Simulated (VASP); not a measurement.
## H: electric field gradients with PBE

Crystal: H.

```
H
1.0
     1.45687    0.00000    0.00000
     0.00000    1.45687    0.00000
     0.00000    0.00000    1.45687
H
1
Direct
  0.00000 0.00000 0.00000
```

| Quantity | Value |
| --- | --- |
| Program | VASP 6.6.1 |
| Task | electric field gradients |
| Functional | PBE |
| Potentials or basis | VASP PAW PBE potentials, release 64 (H) |
| Cutoff | 520 eV |
| k mesh | 16 × 16 × 16 |
| Occupations | fermi-dirac, width 0.08 eV |
| Spin | no spin polarisation |
| Dipole correction | no |
| Further INCAR settings | ALGO = Normal; EDIFF = 1e-08; NBANDS = 6 |

```yaml
Pressure: -0.5 GPa
```

Levels at points of the mesh, in eV from the Fermi level:
| k point | band 1 | band 2 |
| --- | --- | --- |
| (0.00, 0.00, 0.00) | -15.51 | 46.04 |
| (0.50, 0.00, 0.00) | -1.96 | 6.96 |
| (0.50, 0.50, 0.00) | 9.96 | 23.08 |
| (0.50, 0.50, 0.50) | 20.08 | 38.71 |

It took 1.5 s on 1 thread of Intel Xeon 6975P-C, on a shared host, peak memory 0.1 GiB.

Caveat: without QUAD_EFG the Cq values of the log hold for a quadrupole moment of 1 mb, not for the nuclei.
